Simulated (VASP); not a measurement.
The system is NbRh.

```
Nb Rh
1.0
     4.51000    0.00000    0.00000
     0.00000    2.81300    0.00000
     0.00000    0.00000    4.80800
Nb Rh
2 2
Direct
  0.25000 0.00000 0.18200
  0.75000 0.00000 0.81800
  0.25000 0.50000 0.67200
  0.75000 0.50000 0.32800
```

| Property | Result |
| --- | --- |
| Program | VASP 6.6.1 |
| Task | relaxation of cell and atoms |
| Functional | r2SCAN |
| Potentials or basis | VASP PAW PBE potentials, release 64 (Nb_sv, Rh_pv) |
| Cutoff | 600 eV |
| k mesh | 7 × 10 × 6 |
| Occupations | fermi-dirac, width 0.1 eV |
| Spin | no spin polarisation |

At the start: pressure 7.0 GPa; volume 15.25 Å³/atom.

Question: Where does the relaxation end?

Answer: Over 11 steps the energy falls by 36.9 meV/atom and the volume is 15.75 Å³/atom (+3.3 %); space group Pmma (No. 51, to 0.1 Å) before and after.

Step by step:
| step | energy change (eV) | largest force (eV/Å) | pressure (GPa) | volume (Å³) |
| --- | --- | --- | --- | --- |
| 1 | 0.0000 | 0.7346 | 7.02 | 61.00 |
| 2 | 0.0812 | 0.4930 | -13.33 | 67.07 |
| 3 | -0.0732 | 0.5171 | -2.31 | 63.38 |
| 4 | -0.1201 | 0.2973 | -0.30 | 62.94 |
| 5 | -0.1224 | 0.2404 | 0.32 | 62.82 |
| 6 | -0.1417 | 0.1429 | 0.10 | 62.93 |
| 7 | -0.1452 | 0.0756 | 0.01 | 62.99 |
| 8 | -0.1474 | 0.0188 | 0.00 | 63.01 |
| 9 | -0.1475 | 0.0033 | 0.00 | 63.02 |
| 10 | -0.1475 | 0.0044 | 0.00 | 63.02 |
| 11 | -0.1476 | 0.0019 | 0.01 | 63.02 |

Final structure:
```cif
data_structure
_symmetry_space_group_name_H-M 'P 1'
_symmetry_Int_Tables_number 1
_cell_length_a 4.5609
_cell_length_b 2.8243
_cell_length_c 4.8920
_cell_angle_alpha 90.000
_cell_angle_beta 90.000
_cell_angle_gamma 90.000
_cell_volume 63.02
loop_
_atom_site_label
_atom_site_type_symbol
_atom_site_fract_x
_atom_site_fract_y
_atom_site_fract_z
_atom_site_occupancy
Nb1 Nb 0.25000 0.00000 0.19960 1
Nb2 Nb 0.75000 0.00000 0.80040 1
Rh1 Rh 0.25000 0.50000 0.68837 1
Rh2 Rh 0.75000 0.50000 0.31163 1
```

Caveat: the PAW data sets were made with another functional, which shifts forces and pressure a little.

The r2SCAN cell relaxation behind this (4 atoms in its input) took 47 min on 4 MPI ranks of virtual AMD Turin. Command: `mpirun -np 4 vasp_std > vasp.out`. The host was shared with other jobs, which can slow a run.
